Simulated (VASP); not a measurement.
Here is a VASP 6.6.1 calculation.

Contents of INCAR:

```
SYSTEM = SnSe
PREC = Accurate
ENCUT = 500
EDIFF = 1E-6
ISMEAR = 0
SIGMA = 0.05
LREAL = .FALSE.
LASPH = .TRUE.
NELM = 120
ALGO = Normal
ISIF = 2
LWAVE = .FALSE.
LCHARG = .FALSE.
NBANDS = 17
GGA_COMPAT = .FALSE.
```

The input KPOINTS:

```
Automatic mesh
0
G
  12 12 12
  0 0 0
```

The input POSCAR:

```
SnSe
1.0
    0.0000000000      3.0100000000      3.0100000000
    3.0100000000      0.0000000000      3.0100000000
    3.0100000000      3.0100000000      0.0000000000
Sn Se
1 1
Direct
    0.0000000000      0.0000000000      0.0000000000
    0.5000000000      0.5000000000      0.5000000000
```

Potentials or basis: VASP PAW LDA potentials, release 64 (Sn_d, Se).

Launch:

```bash
$ cat potpaw_LDA.64/Sn_d/POTCAR potpaw_LDA.64/Se/POTCAR > POTCAR
$ mpirun -np 1 vasp_std > vasp.out
```

Problem. Predict the band gap on the k mesh.

Solution. 0.40 eV.

Problem. What does it give for the pressure?

Solution. -3.1 GPa.

Caveat: the cell stands under tension; semilocal functionals underestimate gaps, and a narrow one can read as zero; spin-orbit coupling is left out, which moves the levels of the heavy elements. A k mesh can miss the band edges.

Run time: the LDA single point behind this (2 atoms in its input) needed 37 s of wall time on one MPI rank of Intel Xeon 8481C. The host was shared with other jobs.
